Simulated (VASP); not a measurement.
# Ti3H2 (P-4m2) in VASP: single point with PBE

Aim: the single point of Ti3H2 with PBE.

All numbers are computed with VASP 6.6.1; they aren't measurements. Logs are shortened: lines on timing, memory, paths and dates and some standing lists are left out, and cuts for length are marked.

**1. The cell of the first run**

The structure is tetragonal, space group P-4m2 (No. 115). The conventional cell has a = 2.772 Å, b = 2.772 Å, c = 7.284 Å, α = 90.00°, β = 90.00°, γ = 90.00°. Within 2.9 Å of Ti (site symmetry -4m2) lie 4 H at 2.20 Å and 8 Ti at 2.77 to 2.83 Å. Ti (site symmetry 2mm) has 4 H at 2.10 Å and 6 Ti at 2.77 to 2.83 Å within 2.9 Å. H (site symmetry 2mm) has 6 Ti at 2.10 to 2.20 Å and 4 H at 2.77 Å within 2.8 Å.

The cell was built from a structure type or drawn by symmetry, and may not be a known phase.

**2. Single point, PBE**

INCAR

```
SYSTEM = Ti3H2
PREC     = Accurate       ! precision mode
ENCUT    = 500            ! plane-wave cutoff, eV
EDIFF    = 1E-6           ! SCF threshold, eV
ISMEAR   = 0              ! smearing method
SIGMA    = 0.2            ! smearing width, eV
LREAL    = .FALSE.        ! projectors in reciprocal space
LASPH    = .TRUE.         ! aspherical terms in the spheres
NELM     = 120            ! most SCF steps
ALGO     = Normal         ! electronic algorithm
ISIF     = 2              ! what is computed and relaxed
LWAVE    = .FALSE.        ! write WAVECAR
LCHARG   = .FALSE.        ! write CHGCAR
GGA      = PE             ! functional
NBANDS   = 27             ! bands
GGA_COMPAT= .FALSE.
```

KPOINTS

```
Automatic mesh
0
G
  5 5 3
  0 0 0
```

POSCAR

```
Ti3H2
1.0
    2.7721669896      0.0000000000      0.0000000000
    0.0000000000      2.7721669896      0.0000000000
    0.0000000000      0.0000000000      7.2842550653
Ti H
3 2
Direct
    0.0000000000      0.0000000000      0.0000000000
    0.5000000000      0.0000000000      0.6606376908
    0.0000000000      0.5000000000      0.3393623092
    0.5000000000      0.0000000000      0.2346631353
    0.0000000000      0.5000000000      0.7653368647
```

Potentials or basis: VASP PAW PBE potentials, release 64 (Ti_sv, H).

The run is started by

```
$ cat potpaw_PBE.64/Ti_sv/POTCAR potpaw_PBE.64/H/POTCAR > POTCAR
$ mpirun -np 1 vasp_std > vasp.out
```

OUTCAR:

```text
SYSTEM = Ti3H2
   PREC = Accurate
   ENCUT = 500
   EDIFF = 1E-6
   ISMEAR = 0
   LREAL = .FALSE.
   LASPH = .TRUE.
   NELM = 120
   ISIF = 2
   GGA = PE

 ion  position               nearest neighbor table
   1  0.000  0.000  0.000-   2 2.83   3 2.83   3 2.83   2 2.83
   2  0.500  0.000  0.661-   1 2.83   1 2.83
   3  0.000  0.500  0.339-   1 2.83   1 2.83
   4  0.500  0.000  0.235-
   5  0.000  0.500  0.765-

  LATTYP: Found a simple tetragonal cell.
 ALAT       =     2.7721669896
 C/A-ratio  =     2.6276393495

  Lattice vectors:

 A1 = (   2.7721669896,   0.0000000000,   0.0000000000)
 A2 = (   0.0000000000,   2.7721669896,   0.0000000000)
 A3 = (   0.0000000000,   0.0000000000,   7.2842550653)

Analysis of symmetry for initial positions (statically):
=====================================================================
 Subroutine PRICEL returns:
 Original cell was already a primitive cell.

 Routine SETGRP: Setting up the symmetry group for a
 simple tetragonal supercell.

 Subroutine GETGRP returns: Found  8 space group operations
 (whereof  8 operations were pure point group operations)
 out of a pool of 16 trial point group operations.

The static configuration has the point symmetry D_2d.

Analysis of symmetry for dynamics (positions and initial velocities):
=====================================================================
 Subroutine PRICEL returns:
 Original cell was already a primitive cell.

 Routine SETGRP: Setting up the symmetry group for a
 simple tetragonal supercell.

 Subroutine GETGRP returns: Found  8 space group operations
 (whereof  8 operations were pure point group operations)
 out of a pool of 16 trial point group operations.

The dynamic configuration has the point symmetry D_2d.

 Subroutine INISYM returns: Found  8 space group operations
 (whereof  8 operations are pure point group operations),
 and found     1 'primitive' translations

----------------------------------------------------------------------------------------

                                     Primitive cell

  volume of cell :      55.9788

  direct lattice vectors                    reciprocal lattice vectors
     2.772166990  0.000000000  0.000000000     0.360728630  0.000000000  0.000000000
     0.000000000  2.772166990  0.000000000     0.000000000  0.360728630  0.000000000
     0.000000000  0.000000000  7.284255065     0.000000000  0.000000000  0.137282398

  length of vectors
     2.772166990  2.772166990  7.284255065     0.360728630  0.360728630  0.137282398

  position of ions in fractional coordinates (direct lattice)
     0.000000000  0.000000000  0.000000000
     0.500000000  0.000000000  0.660637691
     0.000000000  0.500000000  0.339362309
     0.500000000  0.000000000  0.234663135
     0.000000000  0.500000000  0.765336865

  ion indices of the primitive-cell ions
   primitive index   ion index
                 1           1
                 2           2
                 3           3
                 4           4
                 5           5

----------------------------------------------------------------------------------------

 KPOINTS: Automatic mesh

Automatic generation of k-mesh.
 Grid dimensions read from file:
 generate k-points for:    5    5    3

 Generating k-lattice:

  Cartesian coordinates                     Fractional coordinates (reciprocal lattice)
     0.072145726  0.000000000  0.000000000     0.200000000  0.000000000  0.000000000
     0.000000000  0.072145726  0.000000000     0.000000000  0.200000000  0.000000000
     0.000000000  0.000000000  0.045760799     0.000000000  0.000000000  0.333333333

  Length of vectors
     0.072145726  0.072145726  0.045760799

  Shift w.r.t. Gamma in fractional coordinates (k-lattice)
     0.000000000  0.000000000  0.000000000

 Subroutine IBZKPT returns following result:
 ===========================================

 Found     12 irreducible k-points:

 Following reciprocal coordinates:
            Coordinates               Weight
  0.000000  0.000000  0.000000      1.000000
  0.200000  0.000000  0.000000      4.000000
  0.400000  0.000000  0.000000      4.000000
  0.200000  0.200000  0.000000      4.000000
  0.400000  0.200000  0.000000      8.000000
  0.400000  0.400000  0.000000      4.000000
  0.000000  0.000000  0.333333      2.000000
  0.200000  0.000000  0.333333      8.000000
  0.400000  0.000000  0.333333      8.000000
  0.200000  0.200000  0.333333      8.000000
  0.400000  0.200000  0.333333     16.000000
  0.400000  0.400000  0.333333      8.000000
   k-points           NKPTS =     12   k-points in BZ     NKDIM =     12   number of bands    NBANDS=     27
   number of dos      NEDOS =    301   number of ions     NIONS =      5
   total plane-waves  NPLWV =  21600
   dimension x,y,z NGX =    20 NGY =   20 NGZ =   54
   dimension x,y,z NGXF=    40 NGYF=   40 NGZF=  108
   ions per type =               3   2
   NGX,Y,Z   is equivalent  to a cutoff of  11.99, 11.99, 12.32 a.u.
   NGXF,Y,Z  is equivalent  to a cutoff of  23.99, 23.99, 24.65 a.u.
 SYSTEM =  Ti3H2
   PREC   = accura    normal or accurate (medium, high low for compatibility)
   ISTART =      0    job   : 0-new  1-cont  2-samecut
   ICHARG =      2    charge: 1-file 2-atom 10-const
   ISPIN  =      1    spin polarized calculation?
   LNONCOLLINEAR =      F non collinear calculations
   LSORBIT =      F    spin-orbit coupling
   LASPH  =      T    aspherical Exc in radial PAW
   ENCUT  =  500.0 eV  36.75 Ry    6.06 a.u.   5.05  5.05 13.28*2*pi/ulx,y,z
   NELM   =    120;   NELMIN=  2; NELMDL= -5     # of ELM steps
   EDIFF  = 0.1E-05   stopping-criterion for ELM
   LREAL  =      F    real-space projection
   EDIFFG = 0.1E-04   stopping-criterion for IOM
   NSW    =      0    number of steps for IOM
   IBRION =     -1    ionic relax: 0-MD 1-quasi-New 2-CG
   NFREE  =      0    steps in history (QN), initial steepest desc. (CG)
   ISIF   =      2    stress and relaxation
   ISYM   =      2    0-nonsym 1-usesym 2-fastsym
   POTIM  = 0.5000    time-step for ionic-motion
   TEBEG  =    0.0;   TEEND  =   0.0 temperature during run
   PSTRESS=    0.0 pullay stress
   NELECT =      38.0000    total number of electrons
   NUPDOWN=      -1.0000    fix difference up-down
   EMIN   =  10.00;   EMAX   =-10.00  energy-range for DOS
   EFERMI =   0.00;   METHOD = LEGACY
   ISMEAR =     0;   SIGMA  =   0.20  broadening in eV -4-tet -1-fermi 0-gaus
   EFERMI_NEDOS =   21; number of points for ismear=-14 and -15
   IALGO  =     38    algorithm
   IMIX   =      4    mixing-type and parameters
     AMIX     =   0.40;   BMIX     =  1.00
     AMIX_MAG =   1.60;   BMIX_MAG =  1.00
  volume/ion in A,a.u.               =      11.20        75.55
  Fermi-wavevector in a.u.,A,eV,Ry     =   1.438781  2.718902 28.165299  2.070091
  Thomas-Fermi vector in A             =   2.557710
   LORBIT       =      0    0 simple, 1 ext, 2 COOP (PROOUT), +10 PAW based schemes
   GGA     = PE    functional components
   LHFCALC =     F    Hartree Fock is set to
   AEXX    =    0.0000 exact exchange contribution
   IVDW    =     0    specifies the selected vdW correction
   LEPSILON=     F    determine dielectric tensor
   LRPA    =     F    only Hartree local field effects (RPA)
 non-spin polarized calculation
 Gauss-broadening in eV      SIGMA  =   0.20
  energy-cutoff  :      500.00
  volume of cell :       55.98
 maximum number of plane-waves:      1439
   NGX = 11   NGY = 11   NGZ = 27

 number of electron      38.0000005 magnetization

 Free energy of the ion-electron system (eV)
  ---------------------------------------------------
  ext. energy  EPLUGINS =         0.00000000
  ---------------------------------------------------
  free energy    TOTEN  =       -30.51768564 eV

  energy without entropy =      -30.41744297  energy(sigma->0) =      -30.46756430

 E-fermi :   8.1617     XC(G=0): -11.5572

 val. band max:        8.1540337081   @ k =   0.4000   0.0000   0.0000
 cond. band min:       8.1692361234   @ k =   0.4000   0.0000   0.3333
 fundamental gap:      0.0152024153
 Fermi energy:         8.1617106934

 k-point     1 :       0.0000    0.0000    0.0000
  band No.  band energies     occupation
      1     -48.5618      2.00000
      2     -48.4764      2.00000
      3     -48.4618      2.00000
      4     -24.9962      2.00000
      5     -24.8403      2.00000
      6     -24.5410      2.00000
[... 19 lines left out ...]
     26      11.2851      0.00000
     27      11.5693      0.00000

 k-point     2 :       0.2000    0.0000    0.0000
  band No.  band energies     occupation
      1     -48.5319      2.00000
      2     -48.4528      2.00000
      3     -48.4405      2.00000
      4     -24.9824      2.00000
      5     -24.8253      2.00000
      6     -24.7173      2.00000
[... 19 lines left out ...]
     26      10.7323      0.00000
     27      10.9266      0.00000

 k-point     3 :       0.4000    0.0000    0.0000
  band No.  band energies     occupation
      1     -48.4817      2.00000
      2     -48.4163      2.00000
      3     -48.4050      2.00000
      4     -25.0996      2.00000
      5     -25.0317      2.00000
      6     -24.9997      2.00000
[... 19 lines left out ...]
     26      10.5307      0.00000
     27      11.0324      0.00000

 k-point     4 :       0.2000    0.2000    0.0000
  band No.  band energies     occupation
      1     -48.5028      2.00000
      2     -48.4291      2.00000
      3     -48.4195      2.00000
      4     -24.9552      2.00000
      5     -24.8103      2.00000
      6     -24.7002      2.00000
[... 19 lines left out ...]
     26      10.3200      0.00000
     27      10.5676      0.00000
[... 156 lines left out ...]
      4     -24.9745      2.00000
      5     -24.7810      2.00000
      6     -24.7208      2.00000
[... 19 lines left out ...]
     26      10.3206      0.00000
     27      10.7336      0.00000

 k-point    11 :       0.4000    0.2000    0.3333
  band No.  band energies     occupation
      1     -48.4533      2.00000
      2     -48.3971      2.00000
      3     -48.3807      2.00000
      4     -25.0361      2.00000
      5     -25.0265      2.00000
      6     -24.9419      2.00000
[... 19 lines left out ...]
     26      10.8127      0.00000
     27      11.1370      0.00000

 k-point    12 :       0.4000    0.4000    0.3333
  band No.  band energies     occupation
      1     -48.4078      2.00000
      2     -48.3560      2.00000
      3     -48.3499      2.00000
      4     -25.0303      2.00000
      5     -24.9685      2.00000
      6     -24.9635      2.00000
[... 19 lines left out ...]
     26      11.6018      0.00000
     27      11.6242      0.00000

------------------------ aborting loop because EDIFF is reached ----------------------------------------

  FORCE on cell =-STRESS in cart. coord.  units (eV):
  Direction    XX          YY          ZZ          XY          YZ          ZX
  --------------------------------------------------------------------------------------
  -------------------------------------------------------------------------------------
  Total       -0.1766449     -0.1766449      0.0158297      0.0000000      0.0000000      0.0000000
  in kB       -5.0557743     -5.0557743      0.4530649      0.0000000      0.0000000      0.0000000
  external PRESSURE =      -3.2194946 kB  Pullay stress =       0.0000000 kB

 VOLUME and BASIS-vectors are now :
 -----------------------------------------------------------------------------
  energy-cutoff  :      500.00
  volume of cell :       55.98
      direct lattice vectors                 reciprocal lattice vectors
     2.772166990  0.000000000  0.000000000     0.360728630  0.000000000  0.000000000
     0.000000000  2.772166990  0.000000000     0.000000000  0.360728630  0.000000000
     0.000000000  0.000000000  7.284255065     0.000000000  0.000000000  0.137282398

 POSITION                                       TOTAL-FORCE (eV/Angst)
 -----------------------------------------------------------------------------------
      0.00000      0.00000      0.00000        -0.000000     -0.000000      0.000000
      1.38608      0.00000      4.81225        -0.000000     -0.000000      0.002659
      0.00000      1.38608      2.47200         0.000000      0.000000     -0.002659
      1.38608      0.00000      1.70935        -0.000000     -0.000000      0.022072
      0.00000      1.38608      5.57491        -0.000000     -0.000000     -0.022072
 -----------------------------------------------------------------------------------
    total drift:                               -0.000000     -0.000000      0.000000

  FREE ENERGIE OF THE ION-ELECTRON SYSTEM (eV)
  ---------------------------------------------------
  free  energy   TOTEN  =       -30.5176856376 eV

  energy  without entropy=      -30.4174429709  energy(sigma->0) =      -30.46756430
```

Run time: 15 s. Hardware: 1 thread of AMD EPYC 9R45 (Zen 5), shared host; peak memory 0.13 GiB.

Results:

```yaml
Free_energy: -30.5177 eV
Pressure: -0.3 GPa
Largest_force: 0.022 eV/Å
Band_gap_on_the_k_mesh: zero (bands 19 and 20 overlap by 0.70 eV)
```

Forces in eV/Å, atoms in the order of the input:
```
Ti   0.000  0.000  0.000
Ti   0.000  0.000  0.003
Ti   0.000  0.000 -0.003
H    0.000  0.000  0.022
H    0.000  0.000 -0.022
```

Stress tensor (GPa, compression positive):
```
-0.51  0.00  0.00
 0.00 -0.51  0.00
 0.00  0.00  0.05
```

Caveat: the k points lie up to 0.45 Å⁻¹ apart, too coarse for converged energies and pressures of a metal.
